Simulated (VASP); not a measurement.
# Ga3As2P (P3m1) in VASP: further runs

Ga3As2P is run at these levels: PBE, r2SCAN; tasks: single point.

All numbers are computed with VASP 6.6.1; they aren't measurements. Logs are shortened: lines on timing, memory, paths and dates and some standing lists are left out, and cuts for length are marked.

### 1 The cell of the first run

The structure is trigonal, space group P3m1 (No. 156). Conventional cell: a = 4.044 Å, b = 4.044 Å, c = 9.911 Å, α = 90.00°, β = 90.00°, γ = 120.00°. Within 3.2 Å of P (site symmetry 3m) lie 4 Ga at 2.41 to 2.46 Å. As (site symmetry 3m) has 4 Ga at 2.49 to 2.51 Å within 3.3 Å. As (site symmetry 3m) has 4 Ga at 2.49 to 2.50 Å within 3.3 Å. Ga (site symmetry 3m) has 3 P at 2.46 Å and 1 As at 2.51 Å within 3.2 Å. Within 3.3 Å of Ga (site symmetry 3m) lie 4 As at 2.49 to 2.50 Å. Ga (site symmetry 3m) has 1 P at 2.41 Å and 3 As at 2.49 Å within 3.2 Å.

### 2 Single point, PBE (23.39 Å³/atom)

Input file INCAR:

```
SYSTEM = Ga3As2P
PREC     = Accurate       ! precision mode
ENCUT    = 520            ! plane-wave cutoff, eV
EDIFF    = 1E-6           ! SCF threshold, eV
ISMEAR   = 0              ! smearing method
SIGMA    = 0.01           ! smearing width, eV
LREAL    = .FALSE.        ! projectors in reciprocal space
LASPH    = .TRUE.         ! aspherical terms in the spheres
NELM     = 80             ! most SCF steps
ALGO     = Normal         ! electronic algorithm
ISIF     = 2              ! what is computed and relaxed
LWAVE    = .FALSE.        ! write WAVECAR
LCHARG   = .FALSE.        ! write CHGCAR
GGA      = PE             ! functional
NBANDS   = 36             ! bands
```

Input file KPOINTS:

```
regular mesh
0
G
  6 6 2
  0 0 0
```

Input file POSCAR:

```
Ga3As2P
1.0
    4.0436239674      0.0000000000      0.0000000000
   -2.0218119837      3.5018810791      0.0000000000
    0.0000000000      0.0000000000      9.9105232929
P As Ga
1 2 3
Direct
    0.0000000000      0.0000000000      0.0000255735
    0.3333333333      0.6666666667      0.3300920824
    0.6666666667      0.3333333333      0.6695974559
    0.3333333333      0.6666666667      0.0767551418
    0.6666666667      0.3333333333      0.4168376167
    0.0000000000      0.0000000000      0.7566921297
```

Potentials or basis: VASP PAW PBE potentials, release 64 (P, As, Ga_d).

Run with:

```sh
cat potpaw_PBE.64/P/POTCAR potpaw_PBE.64/As/POTCAR potpaw_PBE.64/Ga_d/POTCAR > POTCAR
mpirun -np 1 vasp_std > vasp.out
```

OUTCAR:

```text
SYSTEM = Ga3As2P
   PREC = Accurate
   ENCUT = 520
   EDIFF = 1E-6
   ISMEAR = 0
   LREAL = .FALSE.
   LASPH = .TRUE.
   NELM = 80
   ISIF = 2
   GGA = PE

 ion  position               nearest neighbor table
   1  0.000  0.000  0.000-   6 2.41   4 2.46   4 2.46   4 2.46
   2  0.333  0.667  0.330-   5 2.49   5 2.49   5 2.49   4 2.51
   3  0.667  0.333  0.670-   6 2.49   6 2.49   6 2.49   5 2.50
   4  0.333  0.667  0.077-   1 2.46   1 2.46   1 2.46   2 2.51
   5  0.667  0.333  0.417-   2 2.49   2 2.49   2 2.49   3 2.50
   6  0.000  0.000  0.757-   1 2.41   3 2.49   3 2.49   3 2.49

  LATTYP: Found a hexagonal cell.
 ALAT       =     4.0436239674
 C/A-ratio  =     2.4509013135

  Lattice vectors:

 A1 = (   4.0436239674,   0.0000000000,   0.0000000000)
 A2 = (  -2.0218119837,   3.5018810791,   0.0000000000)
 A3 = (   0.0000000000,   0.0000000000,   9.9105232929)

Analysis of symmetry for initial positions (statically):
=====================================================================
 Subroutine PRICEL returns:
 Original cell was already a primitive cell.

 Routine SETGRP: Setting up the symmetry group for a
 hexagonal supercell.

 Subroutine GETGRP returns: Found  6 space group operations
 (whereof  6 operations were pure point group operations)
 out of a pool of 24 trial point group operations.

The static configuration has the point symmetry C_3v.

Analysis of symmetry for dynamics (positions and initial velocities):
=====================================================================
 Subroutine PRICEL returns:
 Original cell was already a primitive cell.

 Routine SETGRP: Setting up the symmetry group for a
 hexagonal supercell.

 Subroutine GETGRP returns: Found  6 space group operations
 (whereof  6 operations were pure point group operations)
 out of a pool of 24 trial point group operations.

The dynamic configuration has the point symmetry C_3v.

 Subroutine INISYM returns: Found  6 space group operations
 (whereof  6 operations are pure point group operations),
 and found     1 'primitive' translations

----------------------------------------------------------------------------------------

                                     Primitive cell

  volume of cell :     140.3359

  direct lattice vectors                    reciprocal lattice vectors
     4.043623967  0.000000000  0.000000000     0.247302916  0.142780405  0.000000000
    -2.021811984  3.501881079  0.000000000     0.000000000  0.285560811  0.000000000
     0.000000000  0.000000000  9.910523293     0.000000000  0.000000000  0.100902845

  length of vectors
     4.043623967  4.043623967  9.910523293     0.285560811  0.285560811  0.100902845

  position of ions in fractional coordinates (direct lattice)
     0.000000000  0.000000000  0.000025573
     0.333333333  0.666666667  0.330092082
     0.666666667  0.333333333  0.669597456
     0.333333333  0.666666667  0.076755142
     0.666666667  0.333333333  0.416837617
     0.000000000  0.000000000  0.756692130

  ion indices of the primitive-cell ions
   primitive index   ion index
                 1           1
                 2           2
                 3           3
                 4           4
                 5           5
                 6           6

----------------------------------------------------------------------------------------

 KPOINTS: regular mesh

Automatic generation of k-mesh.
 Grid dimensions read from file:
 generate k-points for:    6    6    2

 Generating k-lattice:

  Cartesian coordinates                     Fractional coordinates (reciprocal lattice)
     0.041217153  0.023796734  0.000000000     0.166666667  0.000000000  0.000000000
     0.000000000  0.047593468  0.000000000     0.000000000  0.166666667  0.000000000
     0.000000000  0.000000000  0.050451423     0.000000000  0.000000000  0.500000000

  Length of vectors
     0.047593468  0.047593468  0.050451423

  Shift w.r.t. Gamma in fractional coordinates (k-lattice)
     0.000000000  0.000000000  0.000000000

 Subroutine IBZKPT returns following result:
 ===========================================

 Found     14 irreducible k-points:

 Following reciprocal coordinates:
            Coordinates               Weight
  0.000000  0.000000  0.000000      1.000000
  0.166667  0.000000  0.000000      6.000000
  0.333333  0.000000  0.000000      6.000000
  0.500000  0.000000  0.000000      3.000000
  0.166667  0.166667  0.000000      6.000000
  0.333333  0.166667  0.000000     12.000000
  0.333333  0.333333  0.000000      2.000000
  0.000000  0.000000  0.500000      1.000000
  0.166667  0.000000  0.500000      6.000000
  0.333333  0.000000  0.500000      6.000000
  0.500000  0.000000  0.500000      3.000000
  0.166667  0.166667  0.500000      6.000000
  0.333333  0.166667  0.500000     12.000000
  0.333333  0.333333  0.500000      2.000000
   k-points           NKPTS =     14   k-points in BZ     NKDIM =     14   number of bands    NBANDS=     36
   number of dos      NEDOS =    301   number of ions     NIONS =      6
   total plane-waves  NPLWV =  72000
   dimension x,y,z NGX =    30 NGY =   30 NGZ =   80
   dimension x,y,z NGXF=    60 NGYF=   60 NGZF=  160
   ions per type =               1   2   3
   NGX,Y,Z   is equivalent  to a cutoff of  12.33, 12.33, 13.42 a.u.
   NGXF,Y,Z  is equivalent  to a cutoff of  24.67, 24.67, 26.84 a.u.
 SYSTEM =  Ga3As2P
   PREC   = accura    normal or accurate (medium, high low for compatibility)
   ISTART =      0    job   : 0-new  1-cont  2-samecut
   ICHARG =      2    charge: 1-file 2-atom 10-const
   ISPIN  =      1    spin polarized calculation?
   LNONCOLLINEAR =      F non collinear calculations
   LSORBIT =      F    spin-orbit coupling
   LASPH  =      T    aspherical Exc in radial PAW
   ENCUT  =  520.0 eV  38.22 Ry    6.18 a.u.   7.52  7.52 18.43*2*pi/ulx,y,z
   NELM   =     80;   NELMIN=  2; NELMDL= -5     # of ELM steps
   EDIFF  = 0.1E-05   stopping-criterion for ELM
   LREAL  =      F    real-space projection
[... 7 lines left out ...]
   TEBEG  =    0.0;   TEEND  =   0.0 temperature during run
   PSTRESS=    0.0 pullay stress
   NELECT =      54.0000    total number of electrons
   NUPDOWN=      -1.0000    fix difference up-down
   EMIN   =  10.00;   EMAX   =-10.00  energy-range for DOS
   EFERMI =   0.00;   METHOD = LEGACY
   ISMEAR =     0;   SIGMA  =   0.01  broadening in eV -4-tet -1-fermi 0-gaus
   EFERMI_NEDOS =   21; number of points for ismear=-14 and -15
   IALGO  =     38    algorithm
   IMIX   =      4    mixing-type and parameters
     AMIX     =   0.40;   BMIX     =  1.00
     AMIX_MAG =   1.60;   BMIX_MAG =  1.00
  volume/ion in A,a.u.               =      23.39       157.84
  Fermi-wavevector in a.u.,A,eV,Ry     =   1.190739  2.250170 19.291141  1.417859
  Thomas-Fermi vector in A             =   2.326817
   LORBIT       =      0    0 simple, 1 ext, 2 COOP (PROOUT), +10 PAW based schemes
   GGA     = PE    functional components
   LHFCALC =     F    Hartree Fock is set to
   AEXX    =    0.0000 exact exchange contribution
   IVDW    =     0    specifies the selected vdW correction
   LEPSILON=     F    determine dielectric tensor
   LRPA    =     F    only Hartree local field effects (RPA)
 non-spin polarized calculation
 Gauss-broadening in eV      SIGMA  =   0.01
  energy-cutoff  :      520.00
  volume of cell :      140.34
 maximum number of plane-waves:      3816
   NGX = 15   NGY = 15   NGZ = 37

 number of electron      53.9999967 magnetization

 Free energy of the ion-electron system (eV)
  ---------------------------------------------------
  ext. energy  EPLUGINS =         0.00000000
  ---------------------------------------------------
  free energy    TOTEN  =       -25.56435120 eV

  energy without entropy =      -25.56435120  energy(sigma->0) =      -25.56435120

 E-fermi :   3.6655     XC(G=0):  -9.3507

 val. band max:        3.5831891107   @ k =   0.0000   0.0000   0.0000
 cond. band min:       3.8910061260   @ k =   0.0000   0.0000   0.0000
 fundamental gap:      0.3078170152
 Fermi energy:         3.6655188921

 k-point     1 :       0.0000    0.0000    0.0000
  band No.  band energies     occupation
      1     -11.2568      2.00000
      2     -11.2101      2.00000
      3     -11.2101      2.00000
      4     -11.1559      2.00000
      5     -11.1559      2.00000
      6     -11.1199      2.00000
[... 28 lines left out ...]
     35       8.0639      0.00000
     36       8.3634      0.00000

 k-point     2 :       0.1667    0.0000    0.0000
  band No.  band energies     occupation
      1     -11.2578      2.00000
      2     -11.2175      2.00000
      3     -11.2044      2.00000
      4     -11.1587      2.00000
      5     -11.1546      2.00000
      6     -11.1240      2.00000
[... 28 lines left out ...]
     35       8.4053      0.00000
     36       8.5964      0.00000

 k-point     3 :       0.3333    0.0000    0.0000
  band No.  band energies     occupation
      1     -11.2665      2.00000
      2     -11.2263      2.00000
      3     -11.1950      2.00000
      4     -11.1641      2.00000
      5     -11.1500      2.00000
      6     -11.1354      2.00000
[... 28 lines left out ...]
     35       9.3400      0.00000
     36       9.4028      0.00000
[... 352 lines left out ...]
 k-point    13 :       0.3333    0.1667    0.5000
  band No.  band energies     occupation
      1     -11.2682      2.00000
      2     -11.2309      2.00000
      3     -11.1936      2.00000
      4     -11.1634      2.00000
      5     -11.1504      2.00000
      6     -11.1408      2.00000
[... 28 lines left out ...]
     35       9.2361      0.00000
     36       9.6115      0.00000

 k-point    14 :       0.3333    0.3333    0.5000
  band No.  band energies     occupation
      1     -11.2664      2.00000
      2     -11.2337      2.00000
      3     -11.1944      2.00000
      4     -11.1588      2.00000
      5     -11.1549      2.00000
      6     -11.1402      2.00000
[... 28 lines left out ...]
     35       9.7350      0.00000
     36       9.8476      0.00000

------------------------ aborting loop because EDIFF is reached ----------------------------------------

  FORCE on cell =-STRESS in cart. coord.  units (eV):
  Direction    XX          YY          ZZ          XY          YZ          ZX
  --------------------------------------------------------------------------------------
  -------------------------------------------------------------------------------------
  Total       -1.4463726     -1.4463726     -1.6476455      0.0000000      0.0000000     -0.0000000
  in kB      -16.5128494    -16.5128494    -18.8107291      0.0000000      0.0000000     -0.0000000
  external PRESSURE =     -17.2788093 kB  Pullay stress =       0.0000000 kB

 VOLUME and BASIS-vectors are now :
 -----------------------------------------------------------------------------
  energy-cutoff  :      520.00
  volume of cell :      140.34
      direct lattice vectors                 reciprocal lattice vectors
     4.043623967  0.000000000  0.000000000     0.247302916  0.142780405  0.000000000
    -2.021811984  3.501881079  0.000000000     0.000000000  0.285560811  0.000000000
     0.000000000  0.000000000  9.910523293     0.000000000  0.000000000  0.100902845

 POSITION                                       TOTAL-FORCE (eV/Angst)
 -----------------------------------------------------------------------------------
      0.00000      0.00000      0.00025        -0.000000     -0.000000     -0.030966
     -0.00000      2.33459      3.27139        -0.000000      0.000000      0.008987
      2.02181      1.16729      6.63606        -0.000000     -0.000000      0.015506
     -0.00000      2.33459      0.76068        -0.000000      0.000000      0.003587
      2.02181      1.16729      4.13108        -0.000000      0.000000     -0.012201
      0.00000      0.00000      7.49921         0.000000     -0.000000      0.015086
 -----------------------------------------------------------------------------------
    total drift:                               -0.000006      0.000003     -0.000175

  FREE ENERGIE OF THE ION-ELECTRON SYSTEM (eV)
  ---------------------------------------------------
  free  energy   TOTEN  =       -25.5643511963 eV

  energy  without entropy=      -25.5643511963  energy(sigma->0) =      -25.56435120
```

Run time: 45 s. Hardware: 1 thread of Intel Xeon 6975P-C (Granite Rapids), shared host; peak memory 0.28 GiB.

What came out:

- Free energy: -25.5644 eV
- Pressure: -1.7 GPa
- Largest force: 0.031 eV/Å
- Band gap on the k mesh: 0.31 eV

Forces in eV/Å, atoms in the order of the input:
```
P    0.000  0.000 -0.031
As   0.000  0.000  0.009
As   0.000  0.000  0.016
Ga   0.000  0.000  0.004
Ga   0.000  0.000 -0.012
Ga   0.000  0.000  0.015
```

Caveat: semilocal functionals underestimate gaps, and a narrow one can read as zero.

[end of part 1 of 2]
